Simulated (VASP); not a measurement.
# Cr (Im-3m) in VASP: single point with PBEsol

Aim: the single point of Cr with PBEsol.

Everything below comes from runs of VASP 6.6.1. Logs are shortened: lines on timing, memory, paths and dates and some standing lists are left out, and cuts for length are marked.

### Step 1. The cell of the first run

Symmetry: Im-3m, No. 229, cubic system. Conventional cell: a = 2.813 Å, b = 2.813 Å, c = 2.813 Å, α = 90.00°, β = 90.00°, γ = 90.00°. Cr (site symmetry m-3m) has 14 Cr at 2.44 to 2.81 Å within 3.2 Å.

### Step 2. Single point, PBEsol, collinear spin, ferromagnetic start

INCAR reads:

```
PREC     = Accurate       # precision mode
ENCUT    = 500            # plane-wave cutoff, eV
EDIFF    = 1E-6           # SCF threshold, eV
ISMEAR   = 1              # smearing method
SIGMA    = 0.1            # smearing width, eV
LREAL    = False          # projectors in reciprocal space
LASPH    = True           # aspherical terms in the spheres
NELM     = 200            # most SCF steps
ALGO     = Normal         # electronic algorithm
ISIF     = 2              # what is computed and relaxed
LWAVE    = False          # write WAVECAR
LCHARG   = False          # write CHGCAR
ISPIN    = 2              # spin polarisation
MAGMOM   = 3              # initial moments
LORBIT   = 11             # projections on sites
LMAXMIX  = 4              # l up to which the mixer works
GGA      = PS             # functional
NBANDS   = 16             # bands
GGA_COMPAT= False
```

KPOINTS reads:

```
regular mesh
0
Gamma
  12 12 12
```

POSCAR reads:

```
Cr
1.0
   -1.4062615155      1.4062615155      1.4062615155
    1.4062615155     -1.4062615155      1.4062615155
    1.4062615155      1.4062615155     -1.4062615155
Cr
1
Direct
    0.0000000000      0.0000000000      0.0000000000
```

Potentials or basis: VASP PAW PBE potentials, release 64 (Cr_pv).

Launch:

```bash
$ cat potpaw_PBE.64/Cr_pv/POTCAR > POTCAR
$ mpirun -np 1 vasp_std > vasp.out
```

OUTCAR:

```text
PREC = Accurate
   ENCUT = 500
   EDIFF = 1E-6
   ISMEAR = 1
   LREAL = False
   LASPH = True
   NELM = 200
   ISIF = 2
   ISPIN = 2
   LORBIT = 11
   GGA = PS

 ion  position               nearest neighbor table
   1  0.000  0.000  0.000-

  LATTYP: Found a body centered cubic cell.
 ALAT       =     2.8125230310

  Lattice vectors:

 A1 = (  -1.4062615155,   1.4062615155,   1.4062615155)
 A2 = (   1.4062615155,  -1.4062615155,   1.4062615155)
 A3 = (   1.4062615155,   1.4062615155,  -1.4062615155)

Analysis of symmetry for initial positions (statically):
=====================================================================
 Subroutine PRICEL returns:
 Original cell was already a primitive cell.

 Routine SETGRP: Setting up the symmetry group for a
 body centered cubic supercell.

 Subroutine GETGRP returns: Found 48 space group operations
 (whereof 48 operations were pure point group operations)
 out of a pool of 48 trial point group operations.

The static configuration has the point symmetry O_h .

Analysis of symmetry for dynamics (positions and initial velocities):
=====================================================================
 Subroutine PRICEL returns:
 Original cell was already a primitive cell.

 Routine SETGRP: Setting up the symmetry group for a
 body centered cubic supercell.

 Subroutine GETGRP returns: Found 48 space group operations
 (whereof 48 operations were pure point group operations)
 out of a pool of 48 trial point group operations.

The dynamic configuration has the point symmetry O_h .

Analysis of structural, dynamic, and magnetic symmetry:
=====================================================================
 Subroutine PRICEL returns:
 Original cell was already a primitive cell.

 Routine SETGRP: Setting up the symmetry group for a
 body centered cubic supercell.

 Subroutine GETGRP returns: Found 48 space group operations
 (whereof 48 operations were pure point group operations)
 out of a pool of 48 trial point group operations.

The overall configuration has the point symmetry O_h .

 Subroutine INISYM returns: Found 48 space group operations
 (whereof 48 operations are pure point group operations),
 and found     1 'primitive' translations

----------------------------------------------------------------------------------------

                                     Primitive cell

  volume of cell :      11.1239

  direct lattice vectors                    reciprocal lattice vectors
    -1.406261516  1.406261516  1.406261516     0.000000000  0.355552644  0.355552644
     1.406261516 -1.406261516  1.406261516     0.355552644  0.000000000  0.355552644
     1.406261516  1.406261516 -1.406261516     0.355552644  0.355552644  0.000000000

  length of vectors
     2.435716394  2.435716394  2.435716394     0.502827371  0.502827371  0.502827371

  position of ions in fractional coordinates (direct lattice)
     0.000000000  0.000000000  0.000000000

  ion indices of the primitive-cell ions
   primitive index   ion index
                 1           1

----------------------------------------------------------------------------------------

 KPOINTS: regular mesh

Automatic generation of k-mesh.
 Grid dimensions read from file:
 generate k-points for:   12   12   12

 Generating k-lattice:

  Cartesian coordinates                     Fractional coordinates (reciprocal lattice)
     0.000000000  0.029629387  0.029629387     0.083333333  0.000000000  0.000000000
     0.029629387  0.000000000  0.029629387     0.000000000  0.083333333  0.000000000
     0.029629387  0.029629387  0.000000000     0.000000000  0.000000000  0.083333333

  Length of vectors
     0.041902281  0.041902281  0.041902281

  Shift w.r.t. Gamma in fractional coordinates (k-lattice)
     0.000000000  0.000000000  0.000000000

 Subroutine IBZKPT returns following result:
 ===========================================

 Found     72 irreducible k-points:

 Following reciprocal coordinates:
            Coordinates               Weight
  0.000000  0.000000  0.000000      1.000000
  0.083333  0.000000  0.000000     12.000000
  0.166667  0.000000  0.000000     12.000000
  0.250000  0.000000  0.000000     12.000000
  0.333333  0.000000  0.000000     12.000000
  0.416667  0.000000  0.000000     12.000000
[... 16 lines left out ...]
  0.333333  0.083333  0.083333     24.000000
  0.416667  0.083333  0.083333     12.000000
 [... further k-points ...]
   k-points           NKPTS =     72   k-points in BZ     NKDIM =     72   number of bands    NBANDS=     16
   number of dos      NEDOS =    301   number of ions     NIONS =      1
   total plane-waves  NPLWV =   5832
   dimension x,y,z NGX =    18 NGY =   18 NGZ =   18
   dimension x,y,z NGXF=    36 NGYF=   36 NGZF=   36
   ions per type =               1
   NGX,Y,Z   is equivalent  to a cutoff of  12.29, 12.29, 12.29 a.u.
   NGXF,Y,Z  is equivalent  to a cutoff of  24.57, 24.57, 24.57 a.u.
 SYSTEM =  unknown system
   PREC   = accura    normal or accurate (medium, high low for compatibility)
   ISTART =      0    job   : 0-new  1-cont  2-samecut
   ICHARG =      2    charge: 1-file 2-atom 10-const
   ISPIN  =      2    spin polarized calculation?
   LNONCOLLINEAR =      F non collinear calculations
   LSORBIT =      F    spin-orbit coupling
   LASPH  =      T    aspherical Exc in radial PAW
   ENCUT  =  500.0 eV  36.75 Ry    6.06 a.u.   4.44  4.44  4.44*2*pi/ulx,y,z
   NELM   =    200;   NELMIN=  2; NELMDL= -5     # of ELM steps
   EDIFF  = 0.1E-05   stopping-criterion for ELM
   LREAL  =      F    real-space projection
   EDIFFG = 0.1E-04   stopping-criterion for IOM
   NSW    =      0    number of steps for IOM
   IBRION =     -1    ionic relax: 0-MD 1-quasi-New 2-CG
   NFREE  =      0    steps in history (QN), initial steepest desc. (CG)
   ISIF   =      2    stress and relaxation
   ISYM   =      2    0-nonsym 1-usesym 2-fastsym
   POTIM  = 0.5000    time-step for ionic-motion
   TEBEG  =    0.0;   TEEND  =   0.0 temperature during run
   PSTRESS=    0.0 pullay stress
   NELECT =      12.0000    total number of electrons
   NUPDOWN=      -1.0000    fix difference up-down
   EMIN   =  10.00;   EMAX   =-10.00  energy-range for DOS
   EFERMI =   0.00;   METHOD = LEGACY
   ISMEAR =     1;   SIGMA  =   0.10  broadening in eV -4-tet -1-fermi 0-gaus
   EFERMI_NEDOS =   21; number of points for ismear=-14 and -15
   IALGO  =     38    algorithm
   IMIX   =      4    mixing-type and parameters
     AMIX     =   0.40;   BMIX     =  1.00
     AMIX_MAG =   1.60;   BMIX_MAG =  1.00
  volume/ion in A,a.u.               =      11.12        75.07
  Fermi-wavevector in a.u.,A,eV,Ry     =   1.678994  3.172839 38.355110  2.819021
  Thomas-Fermi vector in A             =   2.762985
   LORBIT       =     11    0 simple, 1 ext, 2 COOP (PROOUT), +10 PAW based schemes
   GGA     = PS    functional components
   LHFCALC =     F    Hartree Fock is set to
   AEXX    =    0.0000 exact exchange contribution
   IVDW    =     0    specifies the selected vdW correction
   LEPSILON=     F    determine dielectric tensor
   LRPA    =     F    only Hartree local field effects (RPA)
 spin polarized calculation
 Methfessel and Paxton  Order N= 1 SIGMA  =   0.10
  energy-cutoff  :      500.00
  volume of cell :       11.12
 maximum number of plane-waves:       321
 NGX is ok and might be reduce to    18

 number of electron      12.0000013 magnetization       0.0005415

 number of electron      12.0000013 magnetization      -0.0004330

 Free energy of the ion-electron system (eV)
  ---------------------------------------------------
  ext. energy  EPLUGINS =         0.00000000
  ---------------------------------------------------
  free energy    TOTEN  =       -10.24711850 eV

  energy without entropy =      -10.24775959  energy(sigma->0) =      -10.24733220

 E-fermi :  11.3855     XC(G=0): -14.0531

 val. band max:       11.2720604921   @ k =   0.1667   0.0000   0.0000
 cond. band min:      11.4291036366   @ k =  -0.1667   0.2500   0.0833
 fundamental gap:      0.1570431445
 Fermi energy:        11.3855079259

 spin component 1

 k-point     1 :       0.0000    0.0000    0.0000
  band No.  band energies     occupation
      1     -31.1285      1.00000
      2     -31.1285      1.00000
      3     -31.1285      1.00000
      4       3.3521      1.00000
      5      10.4334      1.00000
      6      10.4334      1.00000
[... 8 lines left out ...]
     15      41.8332      0.00000
     16      46.7185      0.00000

 k-point     2 :       0.0833    0.0000    0.0000
  band No.  band energies     occupation
      1     -31.2019      1.00000
      2     -31.1506      1.00000
      3     -31.1289      1.00000
      4       3.6664      1.00000
      5      10.3091      1.00000
      6      10.4087      1.00000
[... 8 lines left out ...]
     15      42.4249      0.00000
     16      44.0939      0.00000

 k-point     3 :       0.1667    0.0000    0.0000
  band No.  band energies     occupation
      1     -31.4002      1.00000
      2     -31.2112      1.00000
      3     -31.1303      1.00000
      4       4.5408      1.00000
      5       9.9817      1.00000
      6      10.2721      1.00000
[... 8 lines left out ...]
     15      40.9867      0.00000
     16      41.7893      0.00000
[... 362 lines left out ...]
 k-point    23 :       0.3333    0.0833    0.0833
  band No.  band energies     occupation
      1     -32.0573      1.00000
      2     -31.4702      1.00000
      3     -31.2017      1.00000
      4       7.2711      1.00000
      5       8.7978      1.00000
      6      10.6898      1.00000
[... 8 lines left out ...]
     15      43.7756      0.00000
     16      45.0947      0.00000

 k-point    24 :       0.4167    0.0833    0.0833
  band No.  band energies     occupation
      1     -32.1026      1.00000
      2     -31.5032      1.00000
      3     -31.2038      1.00000
      4       7.2276      1.00000
      5       8.7168      1.00000
      6      11.2411      1.03007
[... 8 lines left out ...]
     15      44.1097      0.00000
     16      44.3333      0.00000

 [... further k-points ...]

 spin component 2

 k-point     1 :       0.0000    0.0000    0.0000
  band No.  band energies     occupation
      1     -31.1286      1.00000
      2     -31.1286      1.00000
      3     -31.1286      1.00000
      4       3.3513      1.00000
      5      10.4332      1.00000
      6      10.4332      1.00000
[... 8 lines left out ...]
     15      41.8324      0.00000
     16      46.7179      0.00000

 k-point     2 :       0.0833    0.0000    0.0000
  band No.  band energies     occupation
      1     -31.2021      1.00000
      2     -31.1508      1.00000
      3     -31.1290      1.00000
      4       3.6656      1.00000
      5      10.3088      1.00000
      6      10.4085      1.00000
[... 8 lines left out ...]
     15      42.4242      0.00000
     16      44.0935      0.00000

 k-point     3 :       0.1667    0.0000    0.0000
  band No.  band energies     occupation
      1     -31.4003      1.00000
      2     -31.2114      1.00000
      3     -31.1305      1.00000
      4       4.5400      1.00000
      5       9.9815      1.00000
      6      10.2718      1.00000
[... 8 lines left out ...]
     15      40.9863      0.00000
     16      41.7889      0.00000
[... 362 lines left out ...]
 k-point    23 :       0.3333    0.0833    0.0833
  band No.  band energies     occupation
      1     -32.0574      1.00000
      2     -31.4704      1.00000
      3     -31.2019      1.00000
      4       7.2706      1.00000
      5       8.7975      1.00000
      6      10.6892      1.00000
[... 8 lines left out ...]
     15      43.7750      0.00000
     16      45.0941      0.00000

 k-point    24 :       0.4167    0.0833    0.0833
  band No.  band energies     occupation
      1     -32.1028      1.00000
      2     -31.5034      1.00000
      3     -31.2040      1.00000
      4       7.2272      1.00000
      5       8.7165      1.00000
      6      11.2405      1.02982
[... 8 lines left out ...]
     15      44.1092      0.00000
     16      44.3327      0.00000

 [... further k-points ...]

------------------------ aborting loop because EDIFF is reached ----------------------------------------

  FORCE on cell =-STRESS in cart. coord.  units (eV):
  Direction    XX          YY          ZZ          XY          YZ          ZX
  --------------------------------------------------------------------------------------
  -------------------------------------------------------------------------------------
  Total       -0.0540989     -0.0540989     -0.0540989     -0.0000000     -0.0000000      0.0000000
  in kB       -7.7918495     -7.7918495     -7.7918495     -0.0000000     -0.0000000      0.0000000
  external PRESSURE =      -7.7918495 kB  Pullay stress =       0.0000000 kB

 VOLUME and BASIS-vectors are now :
 -----------------------------------------------------------------------------
  energy-cutoff  :      500.00
  volume of cell :       11.12
      direct lattice vectors                 reciprocal lattice vectors
    -1.406261516  1.406261516  1.406261516     0.000000000  0.355552644  0.355552644
     1.406261516 -1.406261516  1.406261516     0.355552644  0.000000000  0.355552644
     1.406261516  1.406261516 -1.406261516     0.355552644  0.355552644  0.000000000

 POSITION                                       TOTAL-FORCE (eV/Angst)
 -----------------------------------------------------------------------------------
      0.00000      0.00000      0.00000        -0.000000     -0.000000      0.000000
 -----------------------------------------------------------------------------------
    total drift:                                0.000000      0.000000      0.000000

  FREE ENERGIE OF THE ION-ELECTRON SYSTEM (eV)
  ---------------------------------------------------
  free  energy   TOTEN  =       -10.2471185023 eV

  energy  without entropy=      -10.2477595898  energy(sigma->0) =      -10.24733220

 total charge

# of ion       s       p       d       tot
------------------------------------------
    1        0.444   6.427   4.272  11.143

 magnetization (x)

# of ion       s       p       d       tot
------------------------------------------
    1       -0.000  -0.000   0.000   0.000
```

It took 14 s on 1 thread of Intel Xeon (Emerald Rapids), shared host; peak memory 0.13 GiB.

Results:

| Quantity | Value |
| --- | --- |
| Free energy | -10.2471 eV |
| Pressure | -0.8 GPa |
| Band gap on the k mesh | zero (filled and empty bands overlap) |
| Net moment | 0.00 μB per cell |
| Valence electrons inside the program's atomic spheres | Cr 11.14 |

Caveat: an empty level that is flat over the whole mesh can mark a ghost state of the potentials, or a narrow d or f band; the moments typed at the start vanished in this run; the PAW data sets were made with another functional, which shifts forces and pressure a little.

The gap in the log of VASP goes by the Fermi energy; the results here count the filled bands.